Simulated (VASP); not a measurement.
Runs of VASP 6.6.1 on NaAt. The structure is that of space group Fm-3m (No. 225), or close to it. The cells are those of the table. 

| level | cell | gap on the mesh (eV) | pressure (GPa) |
| --- | --- | --- | --- |
| r2SCAN | a = 4.708 Å, angles 60.0°, 2 atoms | 3.19 | 0.0 |
| r2SCAN | a = 4.644 Å, angles 60.0°, 2 atoms | 3.27 | 0.7 |
| PBE | a = 4.889 Å, angles 60.0°, 2 atoms | (b) | -0.9 |
| r2SCAN | a = 4.739 Å, angles 60.0°, 2 atoms | (a) | -0.3 |

Alike in all rows: task single point; potentials or basis VASP PAW PBE potentials, release 64 (Na_pv, At); no spin polarisation; k mesh 6 × 6 × 6; cutoff (eV) 520; smearing gaussian 0.05 eV.

**Question.** Fill in the values left out.

**Answer.** (a) 3.16; (b) 2.34.

Caveats: spin-orbit coupling is left out, which moves the levels of the heavy elements; the PAW data sets were made with another functional, which shifts forces and pressure a little (at least some runs).

A k mesh can miss the band edges, and the runs leave out spin-orbit coupling on At.

Wall-clock times with 2 atoms in the input: PBE single point, 12 s; r2SCAN single point (3 runs), 36 to 44 s each. They ran on one MPI rank of Intel Xeon 6975P-C (Granite Rapids). Launch command: `mpirun -np 1 vasp_std > vasp.out`. This isn't a like-for-like benchmark. The hosts were shared with other jobs, which can slow a run.
